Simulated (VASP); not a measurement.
# Nb (I4/mmm) in VASP: a series of runs

The runs below take Nb through single point, with r2SCAN.

Program: VASP 6.6.1. These are calculated values, not measurements. Logs are shortened: lines on timing, memory, paths and dates and some standing lists are left out, and cuts for length are marked.

## Step 1: The cell of the first run

The structure is tetragonal, space group I4/mmm (No. 139). Conventional cell: a = 2.991 Å, b = 2.991 Å, c = 4.293 Å, α = 90.00°, β = 90.00°, γ = 90.00°. Nb (site symmetry 4/mmm) has 12 Nb at 2.99 to 3.01 Å within 3.9 Å.

This isn't the form of Nb at room conditions, which is bcc.

## Step 2: Single point, r2SCAN (strain +0.000 along x and y, +0.015 along z)

The input, POSCAR:

```
Nb
1.0
    0.0000000000      2.1150000000      2.1467250000
    2.1150000000      0.0000000000      2.1467250000
    2.1150000000      2.1150000000      0.0000000000
Nb
1
Direct
    0.0000000000      0.0000000000      0.0000000000
```

The input, INCAR.step1:

```
PREC = Accurate ; ENCUT = 520
ISMEAR = 0 ; SIGMA = 0.15
LREAL = False ; LASPH = True
NELM = 80 ; NBANDS = 12
GGA = PE ; ALGO = Normal
EDIFF = 1E-4 ; LWAVE = True
LCHARG = False
```

The input, INCAR.step2:

```
PREC = Accurate ; ENCUT = 520
EDIFF = 1E-7 ; ISMEAR = 0
SIGMA = 0.15 ; LREAL = False
LASPH = True ; NELM = 80
ALGO = Normal ; ISIF = 2
LWAVE = False ; LCHARG = True
METAGGA = R2SCAN ; LMIXTAU = True
LELF = True ; LVHAR = True
NBANDS = 12 ; ISTART = 1
```

The input, KPOINTS:

```
regular mesh
0
Gamma
  20 20 20
```

Potentials or basis: VASP PAW PBE potentials, release 64 (Nb_sv).

Command:

```bash
cat potpaw_PBE.64/Nb_sv/POTCAR > POTCAR
cp INCAR.step1 INCAR
mpirun -np 1 vasp_std > vasp.out
cp INCAR.step2 INCAR
mpirun -np 1 vasp_std > vasp.out
```

OUTCAR:

```text
PREC = Accurate
   ENCUT = 520
   EDIFF = 1E-7
   ISMEAR = 0
   LREAL = False
   LASPH = True
   NELM = 80
   ISIF = 2
   METAGGA = R2SCAN
   ISTART = 1

 ion  position               nearest neighbor table
   1  0.000  0.000  0.000-

  LATTYP: Found a body centered tetragonal cell.
 ALAT       =     2.9910616844
 C/A-ratio  =     1.4354267658

  Lattice vectors:

 A1 = (  -2.1150000000,   0.0000000000,   2.1467250000)
 A2 = (   2.1150000000,   0.0000000000,   2.1467250000)
 A3 = (   0.0000000000,   2.1150000000,  -2.1467250000)

Analysis of symmetry for initial positions (statically):
=====================================================================
 Subroutine PRICEL returns:
 Original cell was already a primitive cell.

 Routine SETGRP: Setting up the symmetry group for a
 body centered tetragonal supercell.

 Subroutine GETGRP returns: Found 16 space group operations
 (whereof 16 operations were pure point group operations)
 out of a pool of 16 trial point group operations.

The static configuration has the point symmetry D_4h.

Analysis of symmetry for dynamics (positions and initial velocities):
=====================================================================
 Subroutine PRICEL returns:
 Original cell was already a primitive cell.

 Routine SETGRP: Setting up the symmetry group for a
 body centered tetragonal supercell.

 Subroutine GETGRP returns: Found 16 space group operations
 (whereof 16 operations were pure point group operations)
 out of a pool of 16 trial point group operations.

The dynamic configuration has the point symmetry D_4h.

 Subroutine INISYM returns: Found 16 space group operations
 (whereof 16 operations are pure point group operations),
 and found     1 'primitive' translations

----------------------------------------------------------------------------------------

                                     Primitive cell

  volume of cell :      19.2056

  direct lattice vectors                    reciprocal lattice vectors
     0.000000000  2.115000000  2.146725000    -0.236406619  0.236406619  0.232912926
     2.115000000  0.000000000  2.146725000     0.236406619 -0.236406619  0.232912926
     2.115000000  2.115000000  0.000000000     0.236406619  0.236406619 -0.232912926

  length of vectors
     3.013578143  3.013578143  2.991061684     0.407461176  0.407461176  0.407461176

  position of ions in fractional coordinates (direct lattice)
     0.000000000  0.000000000  0.000000000

  ion indices of the primitive-cell ions
   primitive index   ion index
                 1           1

----------------------------------------------------------------------------------------

 KPOINTS: regular mesh

Automatic generation of k-mesh.
 Grid dimensions read from file:
 generate k-points for:   20   20   20

 Generating k-lattice:

  Cartesian coordinates                     Fractional coordinates (reciprocal lattice)
    -0.011820331  0.011820331  0.011645646     0.050000000  0.000000000  0.000000000
     0.011820331 -0.011820331  0.011645646     0.000000000  0.050000000  0.000000000
     0.011820331  0.011820331 -0.011645646     0.000000000  0.000000000  0.050000000

  Length of vectors
     0.020373059  0.020373059  0.020373059

  Shift w.r.t. Gamma in fractional coordinates (k-lattice)
     0.000000000  0.000000000  0.000000000

 Subroutine IBZKPT returns following result:
 ===========================================

 Found    641 irreducible k-points:

 Following reciprocal coordinates:
            Coordinates               Weight
  0.000000  0.000000  0.000000      1.000000
  0.050000  0.000000  0.000000      8.000000
  0.100000  0.000000  0.000000      8.000000
  0.150000  0.000000  0.000000      8.000000
  0.200000  0.000000  0.000000      8.000000
  0.250000  0.000000  0.000000      8.000000
[... 16 lines left out ...]
 -0.400000  0.050000  0.000000      8.000000
 -0.350000  0.050000  0.000000      8.000000
 [... further k-points ...]
   k-points           NKPTS =    641   k-points in BZ     NKDIM =    641   number of bands    NBANDS=     12
   number of dos      NEDOS =    301   number of ions     NIONS =      1
   total plane-waves  NPLWV =  13824
   dimension x,y,z NGX =    24 NGY =   24 NGZ =   24
   dimension x,y,z NGXF=    48 NGYF=   48 NGZF=   48
   ions per type =               1
   NGX,Y,Z   is equivalent  to a cutoff of  13.24, 13.24, 13.34 a.u.
   NGXF,Y,Z  is equivalent  to a cutoff of  26.48, 26.48, 26.68 a.u.
 SYSTEM =  unknown system
   PREC   = accura    normal or accurate (medium, high low for compatibility)
   ISTART =      1    job   : 0-new  1-cont  2-samecut
   ICHARG =      0    charge: 1-file 2-atom 10-const
   ISPIN  =      1    spin polarized calculation?
   LNONCOLLINEAR =      F non collinear calculations
   LSORBIT =      F    spin-orbit coupling
   LASPH  =      T    aspherical Exc in radial PAW
   ENCUT  =  520.0 eV  38.22 Ry    6.18 a.u.   5.60  5.60  5.56*2*pi/ulx,y,z
   NELM   =     80;   NELMIN=  2; NELMDL=  0     # of ELM steps
   EDIFF  = 0.1E-06   stopping-criterion for ELM
   LREAL  =      F    real-space projection
   EDIFFG = 0.1E-05   stopping-criterion for IOM
   NSW    =      0    number of steps for IOM
   IBRION =     -1    ionic relax: 0-MD 1-quasi-New 2-CG
   NFREE  =      0    steps in history (QN), initial steepest desc. (CG)
   ISIF   =      2    stress and relaxation
   ISYM   =      2    0-nonsym 1-usesym 2-fastsym
   POTIM  = 0.5000    time-step for ionic-motion
   TEBEG  =    0.0;   TEEND  =   0.0 temperature during run
   PSTRESS=    0.0 pullay stress
   NELECT =      13.0000    total number of electrons
   NUPDOWN=      -1.0000    fix difference up-down
   EMIN   =  10.00;   EMAX   =-10.00  energy-range for DOS
   EFERMI =   0.00;   METHOD = LEGACY
   ISMEAR =     0;   SIGMA  =   0.15  broadening in eV -4-tet -1-fermi 0-gaus
   EFERMI_NEDOS =   21; number of points for ismear=-14 and -15
   IALGO  =     38    algorithm
   IMIX   =      4    mixing-type and parameters
     AMIX     =   0.40;   BMIX     =  1.00
     AMIX_MAG =   1.60;   BMIX_MAG =  1.00
  volume/ion in A,a.u.               =      19.21       129.61
  Fermi-wavevector in a.u.,A,eV,Ry     =   1.437409  2.716308 28.111588  2.066143
  Thomas-Fermi vector in A             =   2.556489
   LORBIT       =      0    0 simple, 1 ext, 2 COOP (PROOUT), +10 PAW based schemes
   METAGGA = R2SCAN    functional components
   LHFCALC =     F    Hartree Fock is set to
   AEXX    =    0.0000 exact exchange contribution
   IVDW    =     0    specifies the selected vdW correction
   LEPSILON=     F    determine dielectric tensor
   LRPA    =     F    only Hartree local field effects (RPA)
 non-spin polarized calculation
 Gauss-broadening in eV      SIGMA  =   0.15
  energy-cutoff  :      520.00
  volume of cell :       19.21
 maximum number of plane-waves:       540
   NGX = 11   NGY = 11   NGZ = 11

 number of electron      13.0000000 magnetization

 Free energy of the ion-electron system (eV)
  ---------------------------------------------------
  ext. energy  EPLUGINS =         0.00000000
  ---------------------------------------------------
  free energy    TOTEN  =       -24.51405459 eV

  energy without entropy =      -24.49867987  energy(sigma->0) =      -24.50636723

 E-fermi :  10.6479     XC(G=0): -13.2505

 val. band max:       10.6446549487   @ k =  -0.4500   0.1500   0.4000
 cond. band min:      10.6481228457   @ k =   0.3500   0.2500   0.1000
 fundamental gap:      0.0034678971
 Fermi energy:        10.6479001994

 k-point     1 :       0.0000    0.0000    0.0000
  band No.  band energies     occupation
      1     -46.0153      2.00000
      2     -20.6939      2.00000
      3     -20.6902      2.00000
      4     -20.6902      2.00000
      5       4.0942      2.00000
      6      10.6668      0.85894
      7      10.8631      0.04246
      8      10.8631      0.04246
      9      13.4087      0.00000
     10      13.6615      0.00000
     11      22.8641      0.00000
     12      27.6779      0.00000

 k-point     2 :       0.0500    0.0000    0.0000
  band No.  band energies     occupation
      1     -46.0106      2.00000
      2     -20.7222      2.00000
      3     -20.6967      2.00000
      4     -20.6937      2.00000
      5       4.1900      2.00000
      6      10.6540      0.95390
      7      10.8408      0.06901
      8      10.9074      0.01441
      9      13.3713      0.00000
     10      13.6186      0.00000
     11      23.0595      0.00000
     12      27.4598      0.00000

 k-point     3 :       0.1000    0.0000    0.0000
  band No.  band energies     occupation
      1     -45.9972      2.00000
      2     -20.8107      2.00000
      3     -20.7086      2.00000
      4     -20.7038      2.00000
      5       4.4683      2.00000
      6      10.4935      1.85462
      7      10.9091      0.01378
      8      11.0282      0.00034
      9      13.2826      0.00000
     10      13.5122      0.00000
     11      23.6003      0.00000
     12      26.5575      0.00000

 k-point     4 :       0.1500    0.0000    0.0000
  band No.  band energies     occupation
      1     -45.9761      2.00000
      2     -20.9469      2.00000
      3     -20.7269      2.00000
      4     -20.7194      2.00000
      5       4.9004      2.00000
      6      10.2321      1.99991
      7      11.0436      0.00019
      8      11.1836      0.00000
      9      13.2123      0.00000
     10      13.4082      0.00000
     11      24.2878      0.00000
     12      25.6397      0.00000

 k-point     5 :       0.2000    0.0000    0.0000
  band No.  band energies     occupation
      1     -45.9495      2.00000
      2     -21.1156      2.00000
      3     -20.7498      2.00000
      4     -20.7390      2.00000
      5       5.4306      2.00000
      6       9.9940      2.00000
      7      11.1319      0.00001
      8      11.2972      0.00000
      9      13.2654      0.00000
     10      13.4093      0.00000
     11      24.1746      0.00000
     12      25.6589      0.00000
[... 228 lines left out ...]
      1     -45.8211      2.00000
      2     -21.8563      2.00000
      3     -20.8743      2.00000
      4     -20.8363      2.00000
      5       6.7599      2.00000
      6      10.4341      1.95615
      7      10.8531      0.05303
      8      11.6632      0.00000
      9      15.3778      0.00000
     10      15.6051      0.00000
     11      21.2895      0.00000
     12      22.8409      0.00000

 k-point    22 :      -0.4500    0.0500    0.0000
  band No.  band energies     occupation
      1     -45.8225      2.00000
      2     -21.8485      2.00000
      3     -20.8780      2.00000
      4     -20.8300      2.00000
      5       6.7625      2.00000
      6      10.4642      1.91671
      7      10.8515      0.05497
      8      11.5929      0.00000
      9      15.2088      0.00000
     10      15.6881      0.00000
     11      21.3381      0.00000
     12      22.9331      0.00000

 k-point    23 :      -0.4000    0.0500    0.0000
  band No.  band energies     occupation
      1     -45.8332      2.00000
      2     -21.7886      2.00000
      3     -20.8732      2.00000
      4     -20.8175      2.00000
      5       6.7671      2.00000
      6      10.5573      1.60699
      7      10.9148      0.01185
      8      11.1656      0.00000
      9      14.8292      0.00000
     10      15.4852      0.00000
     11      21.6318      0.00000
     12      23.5516      0.00000

 k-point    24 :      -0.3500    0.0500    0.0000
  band No.  band energies     occupation
      1     -45.8521      2.00000
      2     -21.6813      2.00000
      3     -20.8605      2.00000
      4     -20.7998      2.00000
      5       6.7301      2.00000
      6      10.5614      1.58540
      7      10.7205      0.49369
      8      11.0353      0.00026
      9      14.3253      0.00000
     10      15.0721      0.00000
     11      22.0628      0.00000
     12      24.5707      0.00000

 [... further k-points ...]

------------------------ aborting loop because EDIFF is reached ----------------------------------------

  FORCE on cell =-STRESS in cart. coord.  units (eV):
  Direction    XX          YY          ZZ          XY          YZ          ZX
  --------------------------------------------------------------------------------------
  -------------------------------------------------------------------------------------
  Total       -0.7029828     -0.7029828     -0.2542195      0.0000000      0.0000000      0.0000000
  in kB      -58.6446152    -58.6446152    -21.2076407      0.0000000      0.0000000      0.0000000
  external PRESSURE =     -46.1656237 kB  Pullay stress =       0.0000000 kB

 VOLUME and BASIS-vectors are now :
 -----------------------------------------------------------------------------
  energy-cutoff  :      520.00
  volume of cell :       19.21
      direct lattice vectors                 reciprocal lattice vectors
     0.000000000  2.115000000  2.146725000    -0.236406619  0.236406619  0.232912926
     2.115000000  0.000000000  2.146725000     0.236406619 -0.236406619  0.232912926
     2.115000000  2.115000000  0.000000000     0.236406619  0.236406619 -0.232912926

 POSITION                                       TOTAL-FORCE (eV/Angst)
 -----------------------------------------------------------------------------------
      0.00000      0.00000      0.00000         0.000000      0.000000      0.000000
 -----------------------------------------------------------------------------------
    total drift:                               -0.000000      0.000000     -0.000000

  FREE ENERGIE OF THE ION-ELECTRON SYSTEM (eV)
  ---------------------------------------------------
  free  energy   TOTEN  =       -24.5140545868 eV

  energy  without entropy=      -24.4986798661  energy(sigma->0) =      -24.50636723
```

Wall time 2.9 min (1 thread of Intel Xeon 6975P-C (Granite Rapids), shared host); peak memory 0.26 GiB.

Results:

| Quantity | Value |
| --- | --- |
| Free energy | -24.5141 eV |
| Pressure | -4.6 GPa |
| Band gap on the k mesh | zero (an odd number of electrons rules out a gap without spin polarisation) |

Caveat: the cell differs from its parent crystal (strain +0.000 along x and y, +0.015 along z); the cell stands under tension; the PAW data sets were made with another functional, which shifts forces and pressure a little.

## Step 3: Single point, r2SCAN (strain +0.015 along x and y, -0.015 along z)

The input, POSCAR:

```
Nb
1.0
    0.0000000000      2.1467250000      2.0832750000
    2.1467250000      0.0000000000      2.0832750000
    2.1467250000      2.1467250000      0.0000000000
Nb
1
Direct
    0.0000000000      0.0000000000      0.0000000000
```

The input, INCAR.step1:

```
SYSTEM = Nb
  PREC = Accurate
  ENCUT = 520
  ISMEAR = 0
  SIGMA = 0.15
  LREAL = .FALSE.
  LASPH = .TRUE.
  NELM = 100
  NBANDS = 12
  GGA = PE
  ALGO = Normal
  EDIFF = 1E-4
  LWAVE = .TRUE.
  LCHARG = .FALSE.
```

The input, INCAR.step2:

```
SYSTEM = Nb
  PREC = Accurate
  ENCUT = 520
  EDIFF = 1E-6
  ISMEAR = 0
  SIGMA = 0.15
  LREAL = .FALSE.
  LASPH = .TRUE.
  NELM = 100
  ALGO = Normal
  ISIF = 2
  LWAVE = .FALSE.
  LCHARG = .FALSE.
  METAGGA = R2SCAN
  LMIXTAU = .TRUE.
  NBANDS = 12
  ISTART = 1
```

The input, KPOINTS:

```
Automatic mesh
0
G
  20 20 20
  0 0 0
```

Potentials or basis: VASP PAW PBE potentials, release 64 (Nb_sv).

Command:

```bash
cat potpaw_PBE.64/Nb_sv/POTCAR > POTCAR
cp INCAR.step1 INCAR
mpirun -np 1 vasp_std > vasp.out
cp INCAR.step2 INCAR
mpirun -np 1 vasp_std > vasp.out
```

Wall time 2.1 min (1 thread of Intel Xeon 6975P-C (Granite Rapids), shared host); peak memory 0.26 GiB.

The run converged. Its results:

```
Free energy            : -24.5212 eV
Pressure               : -4.7 GPa
Band gap on the k mesh : zero (an odd number of electrons rules out a gap without spin polarisation)
```

Stress tensor (GPa, compression positive):
```
-2.19  0.00  0.00
 0.00 -2.19  0.00
 0.00  0.00 -9.72
```

Levels at points of the mesh, in eV from the Fermi level:
```csv
k point,band 3,band 4,band 5,band 6,band 7,band 8,band 9,band 10
"(0.00, 0.00, 0.00)",-31.33,-31.32,-6.54,0.04,0.04,0.42,2.65,3.13
"(0.50, 0.00, 0.00)",-31.50,-31.45,-3.96,-0.18,0.25,1.18,4.68,4.87
"(0.50, 0.50, 0.00)",-31.78,-31.78,-4.09,-3.43,3.88,4.80,5.28,5.28
"(0.50, 0.00, 0.50)",-31.76,-31.69,-4.10,-3.38,3.32,4.83,5.13,5.43
```

Caveat: the cell differs from its parent crystal (strain +0.015 along x and y, -0.015 along z); the stress differs along the axes, from -10 to -2 GPa; the PAW data sets were made with another functional, which shifts forces and pressure a little.

[end of part 1 of 2]
